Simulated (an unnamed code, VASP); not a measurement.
# One calculation of Fe, two programs

INCAR

```
SYSTEM = Fe
ALGO = Normal ; EDIFF = 1E-8
ENCUT = 520 ; GGA = PE
ISIF = 2 ; ISMEAR = -1
ISPIN = 2 ; LASPH = .TRUE.
LCHARG = .FALSE. ; LEFG = .TRUE.
LMAXMIX = 4 ; LORBIT = 11
LREAL = .FALSE. ; LWAVE = .FALSE.
MAGMOM = 3 ; NBANDS = 14
NELM = 150 ; PREC = Accurate
SIGMA = 0.05
```

KPOINTS

```
k-points
0
G
  20 20 20
  0 0 0
```

The input POSCAR:

```
Fe
1.0
   -1.4390000000      1.4390000000      1.4390000000
    1.4390000000     -1.4390000000      1.4390000000
    1.4390000000      1.4390000000     -1.4390000000
Fe
1
Direct
    0.0000000000      0.0000000000      0.0000000000
```

Input for the unnamed code:

```yaml
crystal:
  lattice:
    - [-1.439, 1.439, 1.439]
    - [1.439, -1.439, 1.439]
    - [1.439, 1.439, -1.439]
  atoms:
    - { symbol: Fe, position: [0.0, 0.0, 0.0], spin: 3.0 }
magnetization:
  spin_polarized: true
kpoints:
  mp_grid: { grid: [20, 20, 20] }
  band_path:
    path:
      - [0.0, 0.0, 0.0]
      - [0.5, -0.5, 0.5]
      - [0.0, 0.0, 0.5]
      - [0.0, 0.0, 0.0]
      - [0.25, 0.25, 0.25]
      - [0.5, -0.5, 0.5]
      - [0.25, 0.25, 0.25]
      - [0.0, 0.0, 0.5]
    npoints: 8
scf:
  occupations: { method: fermi_dirac, width: 0.05 }
hamiltonian:
  xc: pbe
  pseudopotentials: { kind: all_electron, datasets: crystal }
output:
  forces: true
  stress: true
  eigenvalues: true
  efg: { contact_densities: true }
```

Alike in both runs: task electric field gradients; functional PBE; k mesh 20 × 20 × 20; occupations fermi-dirac, width 0.05 eV; collinear spin.

|  | VASP | unnamed code |
| --- | --- | --- |
| version | VASP 6.6.1 | unnamed code |
| potentials or method | VASP PAW PBE potentials, release 64 (Fe), cutoff 520 eV | all-electron PAW with datasets made for the crystal, scalar-relativistic |

The unnamed code gave:

* pressure (GPa): -8.4
* net moment per atom (μB): 2.24
* size of the moment on the site where the two differ most (μB): 2.30

**Question.** Estimate VASP's values.

**Answer.** Pressure (GPa): -8.1; net moment per atom (μB): 2.27; size of the moment on the site where the two differ most (μB): 2.28.

Site moments also hang on the region over which each program counts them. The unnamed code ran all-electron here, and VASP with PAW potentials. The unnamed code's warnings: band levels unverified, printed levels off.
